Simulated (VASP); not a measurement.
Write the native input for VASP 6.6.1 that does the following.

```yaml
Task: single point
Functional: PBE
Dispersion: D3(BJ)
Potentials_or_basis: VASP PAW PBE potentials, release 64 (Ti_sv, O)
Cutoff: 520 eV
k_mesh: 12 × 12 × 12
Occupations: gaussian, width 0.05 eV
Spin: no spin polarisation
Hubbard_terms: Ti d U = 4.0 eV
Dipole_correction: no
Further_INCAR_settings: ALGO = Normal; EDIFF = 1e-06; NBANDS = 19
```

The structure of TiO2 lies in POSCAR:

```
TiO2
1.0
    1.3767220016      0.7948508182      5.3751816015
   -1.3767220016      0.7948508182      5.3751816015
    0.0000000000     -1.5897016364      5.3751816015
Ti O
1 2
Direct
    0.0000000000      0.0000000000      0.0000000000
    0.6017580785      0.6017580785      0.6017580785
    0.3982419215      0.3982419215      0.3982419215
```

One way to write it, as run:

INCAR

```
PREC     = Accurate       # precision mode
ENCUT    = 520            # plane-wave cutoff, eV
EDIFF    = 1E-6           # SCF threshold, eV
ISMEAR   = 0              # smearing method
SIGMA    = 0.05           # smearing width, eV
LREAL    = False          # projectors in reciprocal space
LASPH    = True           # aspherical terms in the spheres
NELM     = 150            # most SCF steps
ALGO     = Normal         # electronic algorithm
ISIF     = 2              # what is computed and relaxed
LWAVE    = False          # write WAVECAR
LCHARG   = False          # write CHGCAR
LMAXMIX  = 4              # l up to which the mixer works
LDAU     = True           # DFT+U
LDAUTYPE = 2            
LDAUL    = 2 -1           # shell
LDAUU    = 4 0            # U, eV
LDAUJ    = 0 0          
LDAUPRINT= 1            
GGA      = PE             # functional
IVDW     = 12             # dispersion correction
NBANDS   = 19             # bands
```

KPOINTS

```
Automatic mesh
0
Gamma
  12 12 12
```

Potentials or basis: VASP PAW PBE potentials, release 64 (Ti_sv, O).

Launch:

```bash
$ cat potpaw_PBE.64/Ti_sv/POTCAR potpaw_PBE.64/O/POTCAR > POTCAR
$ mpirun -np 1 vasp_std > vasp.out
```

Results of the run:

```yaml
Pressure: 37.5 GPa
Largest_force: 1.014 eV/Å
Band_gap_on_the_k_mesh: 3.26 eV (least direct gap 3.79 eV)
Dispersion_energy_per_atom: -0.211 eV
```

Caveat: the stress differs along the axes, from 7 to 53 GPa; forces of over 1 eV/Å act on the atoms, so gaps and moduli don't describe the material at rest.

Wall time 3.7 min on 1 thread of Intel(R) Xeon(R) 6975P-C (Granite Rapids) (shared host), peak memory 0.33 GiB.
